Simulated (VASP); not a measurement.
A run of VASP 6.6.1:

INCAR

```
SYSTEM = LiRh
PREC = Accurate ; ENCUT = 520
EDIFF = 1E-6 ; ISMEAR = -1
SIGMA = 0.3 ; LREAL = .FALSE.
LASPH = .TRUE. ; NELM = 100
ALGO = Fast ; ISIF = 2
LWAVE = .FALSE. ; LCHARG = .TRUE.
GGA = RE ; LELF = .TRUE.
LVHAR = .TRUE. ; NBANDS = 16
ISYM = 0
```

KPOINTS

```
Automatic mesh
0
Gamma
  12 12 7
  0.5 0.5 0.5
```

The input POSCAR:

```
LiRh
1.0
    2.6523000000      0.0000000000      0.0000000000
   -1.3261500000      2.2969600000      0.0000000000
    0.0000000000      0.0000000000      4.3266000000
Li Rh
1 1
Direct
    0.0000000000      0.0000000000      0.5000000000
    0.6666666667      0.3333333333      0.0000000000
```

Potentials or basis: VASP PAW PBE potentials, release 64 (Li_sv, Rh_pv).

Run with:

```console
$ cat potpaw_PBE.64/Li_sv/POTCAR potpaw_PBE.64/Rh_pv/POTCAR > POTCAR
$ mpirun -np 1 vasp_std > vasp.out
```

Hardware: 1 thread of AMD EPYC 7R43 64-Core Processor (Zen 3) (shared host).

Task: How long does it take, and how much memory?

Result: Wall time 13 min on 1 thread of AMD EPYC 7R43 64-Core Processor (Zen 3) (shared host), peak memory 0.6 GiB. Counts: scf iterations 16, k points 1512.
